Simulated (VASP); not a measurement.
C:

```
C
1.0
     0.00000    1.77690    1.77690
     1.77690    0.00000    1.77690
     1.77690    1.77690    0.00000
C
2
Cartesian
  0.0000 0.0000 0.0000
  0.8885 0.8885 0.8885
```

Base run:

| Item | Value |
| --- | --- |
| Program | VASP 6.6.1 |
| Functional | PBE0 |
| Potentials or basis | VASP PAW PBE potentials, release 64 (C) |
| Cutoff | 520 eV |
| k mesh | 8 × 8 × 8 |
| Occupations | gaussian, width 0.01 eV |
| Spin | no spin polarisation |

Its results: band gap on the k mesh 6.07 eV (least direct gap 7.75 eV); pressure -2.5 GPa.

Task: The run is repeated on the same cell with these changes: functional from PBE0 to HF; share of exact exchange from 0.25 to 1. What comes out?

Result: Band gap on the k mesh 12.64 eV (least direct gap 14.85 eV); pressure -0.4 GPa.

Caveats: the PAW data sets were made with another functional, which shifts forces and pressure a little.

A k mesh can miss the band edges.

Wall time of the runs with 2 atoms in the input: PBE0 single point, 8.2 min; HF single point, 9.4 min. They ran on one MPI rank of Intel Xeon Platinum 8375C (Ice Lake). Launch command: `mpirun -np 1 vasp_std > vasp.out`. This isn't a like-for-like benchmark. The hosts were shared, so the times are rough.
